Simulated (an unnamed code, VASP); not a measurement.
## K in VASP and in the unnamed code

The input INCAR:

```
ALGO = Fast
EDIFF = 1E-6
ENCUT = 520
GGA = PE
ISIF = 2
ISMEAR = 0
LASPH = T
LCHARG = F
LREAL = F
LWAVE = F
NBANDS = 16
NELM = 100
PREC = Accurate
SIGMA = 0.1
```

File KPOINTS:

```
k-points
0
Gamma
  9 9 6
```

POSCAR

```
K
1.0
    4.7623960204      0.0000000000      0.0000000000
   -2.3811980102      4.1243559365      0.0000000000
    0.0000000000      0.0000000000      7.8299713200
K
2
Direct
    0.3333333300      0.6666666700      0.2500000000
    0.6885772861      0.3774905276      0.7081339463
```

Input for the unnamed code:

```yaml
crystal:
  lattice:
    - [4.7623960204, 0.0, 0.0]
    - [-2.3811980102, 4.1243559365, 0.0]
    - [0.0, 0.0, 7.82997132]
  atoms:
    - { symbol: K, position: [0.33333333, 0.66666667, 0.25] }
    - { symbol: K, position: [0.6885772861, 0.3774905276, 0.7081339463] }
basis:
  ecutwfc: 420
kpoints:
  mp_grid: { grid: [9, 9, 6] }
hamiltonian:
  xc: pbe
scf:
  occupations: { method: gaussian, width: 0.1 }
output:
  forces: true
  stress: true
  eigenvalues: true
  populations: true
```

Change from the starting cell: one atom moved.

Alike in both runs: task single point; functional PBE; k mesh 9 × 9 × 6; occupations gaussian, width 0.1 eV; no spin polarisation.

```csv
,VASP,unnamed code
version,VASP 6.6.1,unnamed code
potentials or method,"VASP PAW PBE potentials, release 64 (K_sv), cutoff 520 eV","scalar-relativistic, plane waves, PAW"
valence electrons in the cell,18,18
```

|  | VASP | unnamed code | unnamed code less VASP |
| --- | --- | --- | --- |
| gap on the k mesh at the Fermi level (eV) | none | none | - |
| pressure (GPa) | -0.1 | -0.1 | +0.01 |
| traceless stress, the component that is largest in VASP (GPa) | -0.09 | -0.09 | 0.000 |
| rms of the force components (eV/Å) | 0.066 | 0.068 | +0.0023 |

Atom by atom the forces differ by 0.002 eV/Å (rms over components). A gap of «none» marks a metal or a gap that the smearing closes. The functional is the same, so the differences come from potentials, cutoffs and numerics.

How long it took:

- unnamed code: 47 s of wall time on 1 thread (processor not recorded), started by `dft run input.yaml --threads 1 --pin off --max-ram 1331MiB --backend cpu --events-out ev --progress --plain --runs-dir out`.

Each time is that of a single run on a shared host, so it is rough. A time includes anything else that the run computed. The unnamed code was a development build.
